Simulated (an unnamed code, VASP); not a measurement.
# Two plane-wave programs on SiC

File POSCAR:

```
SiC
1.0
    3.0939615128      0.0000000290      0.0000000000
   -1.5469807815      2.6794492539      0.0000000000
    0.0000000000      0.0000000000     10.1287833594
Si C
4 4
Direct
    0.6666666666      0.3333333332      0.9378448601
    0.3333333334      0.6666666666      0.4378448600
    0.0000000000      0.0000000000      0.6879001300
    0.0000000000      0.0000000000      0.1879001300
    0.6666666666      0.3333333332      0.7498071200
    0.3333333334      0.6666666666      0.2498071200
    0.0000000000      0.0000000000      0.5004468900
    0.0000000000      0.0000000000      0.0004468900
```

Contents of INCAR.step1:

```
ALGO = Normal
EDIFF = 1E-5
ENCUT = 660
GGA = PE
GGA_COMPAT = False
ISMEAR = -1
LASPH = True
LCHARG = False
LREAL = False
LWAVE = True
NBANDS = 26
NELM = 120
PREC = Accurate
SIGMA = 0.01
```

INCAR.step2

```
ALGO = Normal
EDIFF = 1E-6
ENCUT = 660
GGA_COMPAT = False
ISIF = 2
ISMEAR = -1
ISTART = 1
LASPH = True
LCHARG = True
LELF = True
LMIXTAU = True
LREAL = False
LVHAR = True
LWAVE = False
METAGGA = R2SCAN
NBANDS = 26
NELM = 120
PREC = Accurate
SIGMA = 0.01
```

The input KPOINTS:

```
k-points
0
Gamma
  10 10 3
```

Input for the unnamed code:

```yaml
crystal:
  lattice:
    - [3.0939615128, 2.9e-08, 0.0]
    - [-1.5469807815, 2.6794492539, 0.0]
    - [0.0, 0.0, 10.1287833594]
  atoms:
    - { symbol: Si, position: [0.6666666666, 0.3333333332, 0.9378448601] }
    - { symbol: Si, position: [0.3333333334, 0.6666666666, 0.43784486] }
    - { symbol: Si, position: [0.0, 0.0, 0.68790013] }
    - { symbol: Si, position: [0.0, 0.0, 0.18790013] }
    - { symbol: C, position: [0.6666666666, 0.3333333332, 0.74980712] }
    - { symbol: C, position: [0.3333333334, 0.6666666666, 0.24980712] }
    - { symbol: C, position: [0.0, 0.0, 0.50044689] }
    - { symbol: C, position: [0.0, 0.0, 0.00044689] }
basis:
  ecutwfc: 500.0
  ecutrho_ratio: 4
  xc_grid: 2
  fft_grid_basis: typed
  precision: f64
hamiltonian:
  xc: r2scan
  pseudopotentials: { kind: paw, paw: { folder: soft_1 } }
scf:
  max_iter: 60
  self_checks: high
  occupations: { method: fermi_dirac, width: 0.01 }
kpoints:
  mp_grid: { grid: [10, 10, 3] }
  band_path: { path: [VBM, CBM], npoints: 1 }
checkpoint:
  write: "../edges.r2scan.run"
  compress: false
  write_wavefunctions: true
  write_every: 100000
```

Alike in both runs: task single point; functional r2SCAN; k mesh 10 × 10 × 3; occupations fermi-dirac, width 0.01 eV; no spin polarisation.

|  | VASP | unnamed code |
| --- | --- | --- |
| version | VASP 6.6.1 | unnamed code |
| potentials or method | VASP PAW PBE potentials, release 64 (Si, C) | plane-wave PAW DFT |
| plane-wave cutoff (eV) | 660 | 500 |
| valence electrons in the cell | 32 | 32 |

|  | VASP | unnamed code | unnamed code less VASP |
| --- | --- | --- | --- |
| gap on the k mesh at the Fermi level (eV) | 2.60 | 2.59 | -0.015 |

VASP's potentials were made for PBE, not for r2SCAN. With one functional, cell and mesh, what is left measures potentials, basis and numerics.

Run times:

- unnamed code: 6.2 s of wall time on 4 threads of an AMD EPYC 7R13 (Zen 3), started by `dft run input.yaml --threads 4 --pin off --max-ram 42393MiB --backend cpu --events-out ev --progress --plain --runs-dir out`.

Each run was timed once on a shared host, so it is rough. A time includes anything else that the run computed. The unnamed code was a development build.
